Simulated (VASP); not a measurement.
Wanted: the native input for a VASP 6.6.1 run.

```
Task                   : relaxation of cell and atoms
Functional             : PBE
Potentials or basis    : VASP PAW PBE potentials, release 64 (As, S)
Cutoff                 : 500 eV
k mesh                 : 12 × 12 × 14
Occupations            : gaussian, width 0.1 eV
Spin                   : no spin polarisation
Dipole correction      : no
Further INCAR settings : ALGO = Normal; EDIFF = 1e-07; IBRION = 2; EDIFFG = -0.01; NSW = 100; ISIF = 3
```

The structure of As2S lies in POSCAR:

```
As2S
1.0
    4.5179548435      0.0000000000      0.0000000000
   -2.2589774217      3.9126636676      0.0000000000
    0.0000000000      0.0000000000      3.1487025454
As S
2 1
Direct
    0.3333333333      0.6666666667      0.5000000000
    0.6666666667      0.3333333333      0.5000000000
    0.0000000000      0.0000000000      0.0000000000
```

The cell was generated, and may not be a known phase.

These files were run (other wordings do the same):

INCAR

```
PREC = Accurate ; ENCUT = 500
EDIFF = 1E-7 ; ISMEAR = 0
SIGMA = 0.1 ; LREAL = F
LASPH = T ; NELM = 120
ALGO = Normal ; ISIF = 3
LWAVE = F ; LCHARG = F
GGA = PE ; IBRION = 2
NSW = 100 ; EDIFFG = -0.01
GGA_COMPAT = F ; NELMIN = 4
```

KPOINTS

```
Automatic mesh
0
Gamma
  12 12 14
```

Potentials or basis: VASP PAW PBE potentials, release 64 (As, S).

Run with:

```sh
$ cat potpaw_PBE.64/As/POTCAR potpaw_PBE.64/S/POTCAR > POTCAR
$ mpirun -np 1 vasp_std > vasp.out
```

It gave:

```yaml
Relaxed_volume: 18.77 Å³/atom
Relaxed_cell: a = 4.509 Å, b = 4.509 Å, c = 3.199 Å, α = 90.00°, β = 90.00°, γ = 120.00°
Space_group_after_relaxing_to_0.1_Å: P6/mmm (No. 191)
Energy_gained_by_relaxing: 1.0 meV/atom
Ionic_steps: 7
Pressure_after_relaxing: -0.1 GPa
Band_gap_on_the_k_mesh: zero (bands 8 and 9 overlap by 4.23 eV)
```

Run time: 5.2 min on 1 thread of Intel Xeon 8481C (shared host), peak memory 0.25 GiB.
